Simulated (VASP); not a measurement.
# Al4Ga11N16 (a cell with a defect) in VASP: single point with PBEsol

Aim: the single point of Al4Ga11N16 (a cell with a defect) with PBEsol.

All numbers are computed with VASP 6.6.1; they aren't measurements. Logs are shortened: lines on timing, memory, paths and dates and some standing lists are left out, and cuts for length are marked.

**1. The cell of the first run**

The cell holds a defect, 31 atoms: a = 7.738 Å, b = 7.738 Å, c = 7.738 Å, α = 109.47°, β = 109.47°, γ = 109.47°.

**2. Single point, PBEsol, collinear spin (atoms taken out, then relaxed in part)**

File INCAR:

```
SYSTEM = Al4Ga11N16
PREC = Accurate ; ENCUT = 520
EDIFF = 1E-6 ; ISMEAR = 0
SIGMA = 0.01 ; LREAL = Auto
LASPH = .TRUE. ; NELM = 150
ALGO = Normal ; ISIF = 2
LWAVE = .FALSE. ; LCHARG = .FALSE.
ISPIN = 2 ; MAGMOM = 0 0 0 0 0 0 0 0 0 0 0 0 0 0 0 0.25 0 0 0 0 0.25 0 0 0 0.25 0 0 0.25 0 0 0
LORBIT = 11 ; GGA = PS
NBANDS = 142 ; NELECT = 237.0
```

File KPOINTS:

```
Automatic mesh
0
Gamma
  2 2 2
  0.5 0.5 0.5
```

File POSCAR:

```
Al4Ga11N16
1.0
   -4.4676279237      4.4676279237      4.4676279237
    4.4676279237     -4.4676279237      4.4676279237
    4.4676279237      4.4676279237     -4.4676279237
Al Ga N
4 11 16
Direct
   -0.0001253226      0.4987897020      0.5000000000
    0.4987897020     -0.0001253226      0.5000000000
    0.5001253226      0.5001253226     -0.0010849754
    0.0012102980      0.0012102980      0.0010849754
    0.7500000000      0.7500000000      0.5000000000
    0.7500000000      0.2500000000      0.0000000000
    0.2500000000      0.7500000000      0.0000000000
    0.2489678407      0.4953862561      0.2523493170
    0.7569630609      0.0046137439      0.2535815846
    0.7430369391      0.4966185238      0.7476506830
    0.2510321593      0.0033814762      0.7464184154
    0.4966185238      0.7430369391      0.7476506830
    0.0033814762      0.2510321593      0.7464184154
    0.0046137439      0.7569630609      0.2535815846
    0.4953862561      0.2489678407      0.2523493170
    0.5190959753      0.5190959753      0.7764725827
   -0.0013425275     -0.0013425275      0.7524971211
   -0.0018226748      0.4993832188      0.2538705944
    0.4993832188     -0.0018226748      0.2538705944
    0.5013425275      0.7538396486      0.5000000000
   -0.0190959753      0.2573766075      0.5000000000
    0.0006167812      0.7544873755     -0.0012058936
    0.5018226748      0.2556932691      0.0012058936
    0.7538396486      0.5013425275      0.5000000000
    0.2573766075     -0.0190959753      0.5000000000
    0.2556932691      0.5018226748      0.0012058936
    0.7544873755      0.0006167812     -0.0012058936
    0.2426233925      0.2426233925      0.2235274173
    0.7461603514      0.7461603514      0.2475028789
    0.7455126245      0.2443067309      0.7461294056
    0.2443067309      0.7455126245      0.7461294056
```

Potentials or basis: VASP PAW PBE potentials, release 64 (Al, Ga_d, N).

The run is started by

```bash
cat potpaw_PBE.64/Al/POTCAR potpaw_PBE.64/Ga_d/POTCAR potpaw_PBE.64/N/POTCAR > POTCAR
mpirun -np 1 vasp_std > vasp.out
```

OUTCAR:

```text
SYSTEM = Al4Ga11N16
   PREC = Accurate
   ENCUT = 520
   EDIFF = 1E-6
   ISMEAR = 0
   LREAL = Auto
   LASPH = .TRUE.
   NELM = 150
   ISIF = 2
   ISPIN = 2
   LORBIT = 11
   GGA = PS
   NELECT = 237.0

 ion  position               nearest neighbor table
   1  1.000  0.499  0.500-  21 1.82  18 1.90  31 1.90  24 1.91  13 3.12   9 3.12   8 3.14  12 3.14

   2  0.499  1.000  0.500-  25 1.82  19 1.90  30 1.90  20 1.91  11 3.12  14 3.12  15 3.14  10 3.14

   3  0.500  0.500  0.999-  16 1.82  23 1.90  26 1.90  29 1.91  10 3.12  12 3.12  11 3.14  13 3.14
[... 16 lines left out ...]
  18  0.998  0.499  0.254-   1 1.90   6 1.94   8 1.96  14 1.98
  19  0.499  0.998  0.254-   2 1.90   7 1.94  15 1.96   9 1.98
  20  0.501  0.754  0.500-   2 1.91   5 1.93  12 1.96   8 1.96
  21  0.981  0.257  0.500-   1 1.82   9 1.88  13 1.88
  22  0.001  0.754  0.999-   4 1.90   7 1.94  14 1.96  10 1.98
  23  0.502  0.256  0.001-   3 1.90   6 1.94  11 1.96  15 1.98
  24  0.754  0.501  0.500-   1 1.91   5 1.93  10 1.96  15 1.96
  25  0.257  0.981  0.500-   2 1.82  14 1.88  11 1.88
  26  0.256  0.502  0.001-   3 1.90   7 1.94  13 1.96   8 1.98
  27  0.754  0.001  0.999-   4 1.90   6 1.94   9 1.96  12 1.98
  28  0.243  0.243  0.224-   4 1.82   8 1.88  15 1.88
  29  0.746  0.746  0.248-   3 1.91   5 1.93   9 1.96  14 1.96
  30  0.746  0.244  0.746-   2 1.90   6 1.94  10 1.96  13 1.98
  31  0.244  0.746  0.746-   1 1.90   7 1.94  12 1.96  11 1.98

  LATTYP: Found a body centered cubic cell.
 ALAT       =     8.9352558474

  Lattice vectors:

 A1 = (  -4.4676279237,   4.4676279237,   4.4676279237)
 A2 = (   4.4676279237,  -4.4676279237,   4.4676279237)
 A3 = (   4.4676279237,   4.4676279237,  -4.4676279237)

Analysis of symmetry for initial positions (statically):
=====================================================================
 Subroutine PRICEL returns:
 Original cell was already a primitive cell.

 Routine SETGRP: Setting up the symmetry group for a
 body centered cubic supercell.

 Subroutine GETGRP returns: Found  8 space group operations
 (whereof  2 operations were pure point group operations)
 out of a pool of 48 trial point group operations.

The static configuration has the point symmetry C_1h.
 The point group associated with its full space group is D_2d.

Analysis of symmetry for dynamics (positions and initial velocities):
=====================================================================
 Subroutine PRICEL returns:
 Original cell was already a primitive cell.

 Routine SETGRP: Setting up the symmetry group for a
 body centered cubic supercell.

 Subroutine GETGRP returns: Found  8 space group operations
 (whereof  2 operations were pure point group operations)
 out of a pool of 48 trial point group operations.

The dynamic configuration has the point symmetry C_1h.
 The point group associated with its full space group is D_2d.

Analysis of structural, dynamic, and magnetic symmetry:
=====================================================================
 Subroutine PRICEL returns:
 Original cell was already a primitive cell.

 Routine SETGRP: Setting up the symmetry group for a
 body centered cubic supercell.

 Subroutine GETGRP returns: Found  8 space group operations
 (whereof  2 operations were pure point group operations)
 out of a pool of 48 trial point group operations.

The overall configuration has the point symmetry C_1h.
 The point group associated with its full space group is D_2d.

 Subroutine INISYM returns: Found  8 space group operations
 (whereof  2 operations are pure point group operations),
 and found     1 'primitive' translations

----------------------------------------------------------------------------------------

                                     Primitive cell

  volume of cell :     356.6900

  direct lattice vectors                    reciprocal lattice vectors
    -4.467627924  4.467627924  4.467627924     0.000000000  0.111916213  0.111916213
     4.467627924 -4.467627924  4.467627924     0.111916213  0.000000000  0.111916213
     4.467627924  4.467627924 -4.467627924     0.111916213  0.111916213  0.000000000

  length of vectors
     7.738158553  7.738158553  7.738158553     0.158273427  0.158273427  0.158273427

  position of ions in fractional coordinates (direct lattice)
     0.999874677  0.498789702  0.500000000
     0.498789702  0.999874677  0.500000000
     0.500125323  0.500125323  0.998915025
     0.001210298  0.001210298  0.001084975
     0.750000000  0.750000000  0.500000000
     0.750000000  0.250000000  0.000000000
[... 23 lines left out ...]
     0.745512625  0.244306731  0.746129406
[... 60 lines left out ...]
 Found      3 irreducible k-points:

 Following reciprocal coordinates:
            Coordinates               Weight
  0.250000  0.250000  0.250000      2.000000
 -0.250000  0.250000  0.250000      4.000000
  0.250000  0.250000 -0.250000      2.000000
   k-points           NKPTS =      3   k-points in BZ     NKDIM =      3   number of bands    NBANDS=    142
   number of dos      NEDOS =    301   number of ions     NIONS =     31
   total plane-waves  NPLWV = 216000
   dimension x,y,z NGX =    60 NGY =   60 NGZ =   60
   dimension x,y,z NGXF=   120 NGYF=  120 NGZF=  120
   ions per type =               4  11  16
   NGX,Y,Z   is equivalent  to a cutoff of  12.89, 12.89, 12.89 a.u.
   NGXF,Y,Z  is equivalent  to a cutoff of  25.78, 25.78, 25.78 a.u.
 SYSTEM =  Al4Ga11N16
   PREC   = accura    normal or accurate (medium, high low for compatibility)
   ISTART =      0    job   : 0-new  1-cont  2-samecut
   ICHARG =      2    charge: 1-file 2-atom 10-const
   ISPIN  =      2    spin polarized calculation?
   LNONCOLLINEAR =      F non collinear calculations
   LSORBIT =      F    spin-orbit coupling
   LASPH  =      T    aspherical Exc in radial PAW
   ENCUT  =  520.0 eV  38.22 Ry    6.18 a.u.  14.39 14.39 14.39*2*pi/ulx,y,z
   NELM   =    150;   NELMIN=  2; NELMDL= -5     # of ELM steps
   EDIFF  = 0.1E-05   stopping-criterion for ELM
   LREAL  =      T    real-space projection
   EDIFFG = 0.1E-04   stopping-criterion for IOM
   NSW    =      0    number of steps for IOM
   IBRION =     -1    ionic relax: 0-MD 1-quasi-New 2-CG
   NFREE  =      0    steps in history (QN), initial steepest desc. (CG)
   ISIF   =      2    stress and relaxation
   ISYM   =      2    0-nonsym 1-usesym 2-fastsym
   POTIM  = 0.5000    time-step for ionic-motion
   TEBEG  =    0.0;   TEEND  =   0.0 temperature during run
   PSTRESS=    0.0 pullay stress
   NELECT =     237.0000    total number of electrons
   NUPDOWN=      -1.0000    fix difference up-down
   EMIN   =  10.00;   EMAX   =-10.00  energy-range for DOS
   EFERMI =   0.00;   METHOD = LEGACY
   ISMEAR =     0;   SIGMA  =   0.01  broadening in eV -4-tet -1-fermi 0-gaus
   EFERMI_NEDOS =   21; number of points for ismear=-14 and -15
   IALGO  =     38    algorithm
   IMIX   =      4    mixing-type and parameters
     AMIX     =   0.40;   BMIX     =  1.00
     AMIX_MAG =   1.60;   BMIX_MAG =  1.00
  volume/ion in A,a.u.               =      11.51        77.65
  Fermi-wavevector in a.u.,A,eV,Ry     =   1.428545  2.699559 27.765968  2.040741
  Thomas-Fermi vector in A             =   2.548595
   LORBIT       =     11    0 simple, 1 ext, 2 COOP (PROOUT), +10 PAW based schemes
   GGA     = PS    functional components
   LHFCALC =     F    Hartree Fock is set to
   AEXX    =    0.0000 exact exchange contribution
   IVDW    =     0    specifies the selected vdW correction
   LEPSILON=     F    determine dielectric tensor
   LRPA    =     F    only Hartree local field effects (RPA)
 spin polarized calculation
 Gauss-broadening in eV      SIGMA  =   0.01
  energy-cutoff  :      520.00
  volume of cell :      356.69
 maximum number of plane-waves:      9604
 NGX is ok and might be reduce to    60

 number of electron     236.9999986 magnetization       1.0000000

 Free energy of the ion-electron system (eV)
  ---------------------------------------------------
  ext. energy  EPLUGINS =         0.00000000
  ---------------------------------------------------
  free energy    TOTEN  =      -198.25469162 eV

  energy without entropy =     -198.25328114  energy(sigma->0) =     -198.25398638

 E-fermi :   5.5122     XC(G=0): -11.5354

 val. band max:        5.5122194228   @ k =   0.2500   0.2500   0.2500
 cond. band min:       5.5122196465   @ k =   0.2500   0.2500   0.2500
 fundamental gap:      0.0000002237
 Fermi energy:         5.5122195319

 spin component 1

 k-point     1 :       0.2500    0.2500    0.2500
  band No.  band energies     occupation
      1     -10.4047      1.00000
      2     -10.3625      1.00000
      3     -10.3625      1.00000
      4     -10.1619      1.00000
      5      -9.8526      1.00000
      6      -9.8526      1.00000
[... 388 lines left out ...]
    129      10.7512      0.00000
    130      11.2071      0.00000
 Fermi energy:         5.5122195319

 spin component 2

 k-point     1 :       0.2500    0.2500    0.2500
  band No.  band energies     occupation
      1     -10.3844      1.00000
      2     -10.3379      1.00000
      3     -10.3379      1.00000
      4     -10.1291      1.00000
      5      -9.8410      1.00000
      6      -9.8399      1.00000
[... 388 lines left out ...]
    129      10.7942      0.00000
    130      11.2488      0.00000
 [bands above 130 left out]

------------------------ aborting loop because EDIFF is reached ----------------------------------------

  FORCE on cell =-STRESS in cart. coord.  units (eV):
  Direction    XX          YY          ZZ          XY          YZ          ZX
  --------------------------------------------------------------------------------------
  -------------------------------------------------------------------------------------
  Total       21.6003213     21.6003213     19.8748673      0.0000000      0.0000000      0.0000000
  in kB       97.0241424     97.0241424     89.2737624      0.0000000      0.0000000      0.0000000
  external PRESSURE =      94.4406824 kB  Pullay stress =       0.0000000 kB

 VOLUME and BASIS-vectors are now :
 -----------------------------------------------------------------------------
  energy-cutoff  :      520.00
  volume of cell :      356.69
      direct lattice vectors                 reciprocal lattice vectors
    -4.467627924  4.467627924  4.467627924     0.000000000  0.111916213  0.111916213
     4.467627924 -4.467627924  4.467627924     0.111916213  0.000000000  0.111916213
     4.467627924  4.467627924 -4.467627924     0.111916213  0.111916213  0.000000000

 POSITION                                       TOTAL-FORCE (eV/Angst)
 -----------------------------------------------------------------------------------
     -0.00485      4.47248      4.46166         0.000745     -0.000745      0.005172
      4.47248     -0.00485      4.46166        -0.000745      0.000745      0.005172
      4.46278      4.46278      0.00597         0.000745      0.000745     -0.005172
      0.00485      0.00485      0.00597        -0.000745     -0.000745     -0.005172
      2.23381      2.23381      4.46763         0.000000     -0.000000      0.000000
     -2.23381      2.23381      4.46763         0.000000     -0.000000      0.000000
[... 23 lines left out ...]
      1.09423      5.57263      1.08872         0.008071      0.004894      0.006593
      5.57263      1.09423      1.08872         0.004894      0.008071      0.006593
 -----------------------------------------------------------------------------------
    total drift:                               -0.000094     -0.000094     -0.000107

  FREE ENERGIE OF THE ION-ELECTRON SYSTEM (eV)
  ---------------------------------------------------
  free  energy   TOTEN  =      -198.2546916180 eV

  energy  without entropy=     -198.2532811405  energy(sigma->0) =     -198.25398638

 total charge

# of ion       s       p       d       tot
------------------------------------------
    1        0.381   0.458   0.000   0.840
    2        0.381   0.458   0.000   0.840
    3        0.381   0.458   0.000   0.840
    4        0.381   0.458   0.000   0.840
    5        0.809   0.962  10.200  11.971
    6        0.807   0.950  10.197  11.953
[... 23 lines left out ...]
   30        1.222   2.542   0.000   3.764
   31        1.222   2.542   0.000   3.764
--------------------------------------------------
tot         29.965  52.816 112.153 194.934

 magnetization (x)

# of ion       s       p       d       tot
------------------------------------------
    1       -0.001  -0.001   0.000  -0.002
    2       -0.001  -0.001   0.000  -0.002
    3       -0.001  -0.001   0.000  -0.002
    4       -0.001  -0.001   0.000  -0.002
    5        0.000   0.004   0.002   0.006
    6       -0.001   0.002   0.002   0.003
[... 23 lines left out ...]
   30        0.000   0.014   0.000   0.014
   31        0.000   0.014   0.000   0.014
--------------------------------------------------
tot          0.007   0.674   0.040   0.720
```

Run time: 8.4 min. Hardware: 1 thread of Intel Xeon Platinum 8559C (Emerald Rapids), shared host; peak memory 0.75 GiB.

Results:

| Item | Value |
| --- | --- |
| Free energy | -198.2547 eV |
| Largest force | 0.031 eV/Å |
| Net moment | 1.00 μB per cell |
| Site moments | Al -0.00; Ga +0.01, +0.00 (each value once); N +0.14, +0.01 (each value once) μB |
| Valence electrons inside the program's atomic spheres | Al 0.84; Ga 11.97, 11.95, 11.94 (each value once); N 3.75, 3.77, 3.76 (each value once) |

Forces in eV/Å, atoms in the order of the input:
```
Al   0.001 -0.001  0.005
Al  -0.001  0.001  0.005
Al   0.001  0.001 -0.005
Al  -0.001 -0.001 -0.005
Ga   0.000  0.000  0.000
Ga   0.000  0.000  0.000
Ga   0.000  0.000  0.000
Ga   0.005  0.011 -0.012
Ga  -0.005  0.011  0.012
Ga  -0.005 -0.011 -0.012
Ga   0.005 -0.011  0.012
Ga  -0.011 -0.005 -0.012
Ga  -0.011  0.005  0.012
Ga   0.011 -0.005  0.012
Ga   0.011  0.005 -0.012
N   -0.004 -0.004  0.030
N   -0.004 -0.004 -0.005
N   -0.008 -0.005  0.007
N   -0.005 -0.008  0.007
N   -0.004  0.004  0.005
N   -0.004  0.004 -0.030
N   -0.005  0.008 -0.007
N   -0.008  0.005 -0.007
N    0.004 -0.004  0.005
N    0.004 -0.004 -0.030
N    0.005 -0.008 -0.007
N    0.008 -0.005 -0.007
N    0.004  0.004  0.030
N    0.004  0.004 -0.005
N    0.008  0.005  0.007
N    0.005  0.008  0.007
```

Levels at points of the mesh, in eV from the Fermi level:
Spin up:
| k point | band 116 | band 117 | band 118 | band 119 | band 120 | band 121 | band 122 | band 123 |
| --- | --- | --- | --- | --- | --- | --- | --- | --- |
| (0.25, 0.25, 0.25) | -1.20 | -0.34 | -0.34 | -0.34 | 3.84 | 3.91 | 3.91 | 4.44 |
Spin down:
```
           k point  band 116  band 117  band 118  band 119  band 120  band 121
(0.25, 0.25, 0.25)     -1.10      0.00      0.00      0.04      3.88      3.94
```

Caveat: the k points lie up to 0.50 Å⁻¹ apart; the cell carries a net charge on a neutralising background, which shifts energy and pressure; the cell differs from its parent crystal (atoms taken out, then relaxed in part); the cell is charged against a uniform background, so pressure and absolute levels hang on convention; the PAW data sets were made with another functional, which shifts forces and pressure a little.
